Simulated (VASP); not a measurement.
Input of a VASP 6.6.1 run:

Contents of POSCAR:

```
Ti
1.0
    0.0000000000      2.4561042977      4.7920197329
    1.4781415104      0.0000000000      4.7920197329
    1.4781415104      2.4561042977      0.0000000000
Ti
2
Direct
    0.8645112675      0.8645112675      0.1354887325
    0.1354887325      0.1354887325      0.8645112675
```

INCAR.step1

```
  PREC = Accurate
  ENCUT = 550
  ISMEAR = 0
  SIGMA = 0.1
  LREAL = F
  LASPH = T
  NELM = 120
  NBANDS = 19
  GGA = PE
  ALGO = Normal
  EDIFF = 1E-5
  LWAVE = T
  LCHARG = F
  GGA_COMPAT = F
  KPAR = 4
```

File INCAR.step2:

```
  PREC = Accurate
  ENCUT = 550
  EDIFF = 1E-6
  ISMEAR = 0
  SIGMA = 0.1
  LREAL = F
  LASPH = T
  NELM = 120
  ALGO = Normal
  ISIF = 2
  LWAVE = F
  LCHARG = F
  METAGGA = R2SCAN
  LMIXTAU = T
  NBANDS = 19
  ISTART = 1
  GGA_COMPAT = F
  KPAR = 4
```

File KPOINTS:

```
regular mesh
0
Gamma
  22 22 22
```

Potentials or basis: VASP PAW PBE potentials, release 64 (Ti_sv).

Command:

```bash
$ cat potpaw_PBE.64/Ti_sv/POTCAR > POTCAR
$ cp INCAR.step1 INCAR
$ mpirun -np 4 vasp_std > vasp.out
$ cp INCAR.step2 INCAR
$ mpirun -np 4 vasp_std > vasp.out
```

(1) What does it give for the largest force?

(2) Predict the band gap on the k mesh.

(3) Predict the pressure.

Results:

(1) 0.018 eV/Å.

(2) zero (bands 12 and 13 overlap by 1.58 eV).

(3) 0.5 GPa.

Caveat: the PAW data sets were made with another functional, which shifts forces and pressure a little.

Cost: the r2SCAN single point behind this (2 atoms in its input) took 12 min of wall time on 4 MPI ranks of Intel Xeon 6975P-C (Granite Rapids). The host was shared with other jobs, which can slow a run.
